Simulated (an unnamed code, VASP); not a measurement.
## One calculation of CdS, two programs

```
CELL_PARAMETERS angstrom
4.26117 0.00000 0.00000
-2.13058 3.69028 0.00000
0.00000 0.00000 5.80417
ATOMIC_POSITIONS crystal
Cd 0.00000 0.00000 0.44269
S 0.66667 0.33333 0.43431
```

Alike in both runs: functional B3LYP; k mesh 4 × 4 × 3; occupations fermi-dirac, width 0.05 eV; no spin polarisation.

|  | VASP | unnamed code |
| --- | --- | --- |
| version | VASP 6.6.1 | unnamed code |
| potentials or method | VASP PAW PBE potentials, release 64 (Cd, S) | unnamed-code PAW |
| plane-wave cutoff (eV) | 520 | 420 |
| valence electrons in the cell | 18 | 26 |
| task | single point | band structure |

|  | VASP | unnamed code | unnamed code less VASP |
| --- | --- | --- | --- |
| gap on the k mesh at the Fermi level (eV) | 2.74 | 2.69 | -0.050 |
| least direct gap on the mesh (eV) | 2.74 | 2.69 | -0.050 |
| pressure (GPa) | 0.5 | 0.3 | -0.15 |
| traceless stress, the component that is largest in VASP (GPa) | -0.47 | -0.24 | +0.221 |

VASP's potentials were made for PBE, not for B3LYP. The functional is the same, so the differences come from potentials, cutoffs and numerics. VASP's potentials hold 18 valence electrons a cell and the unnamed code's 26, so a difference there can come from the potentials and not from the codes.

The k mesh is coarse, so the values compare programs but aren't converged.

Cost of the runs:

|  | VASP | unnamed code |
| --- | --- | --- |
| wall time | not given | 19 s |
| run on | 1 core | 2 threads |
| processor | Intel Xeon Platinum 8488C (Sapphire Rapids) | AMD EPYC 7R13 (Zen 3) |
| GPUs | none | 1 NVIDIA H100 GPU |
| launch command | `mpirun -np 1 vasp_std > vasp.out` | not recorded |

Each time is that of a single run on a shared host, so it is rough. A run may also have computed things that aren't shown. The unnamed code was a development build. These times show the scale of the cost.
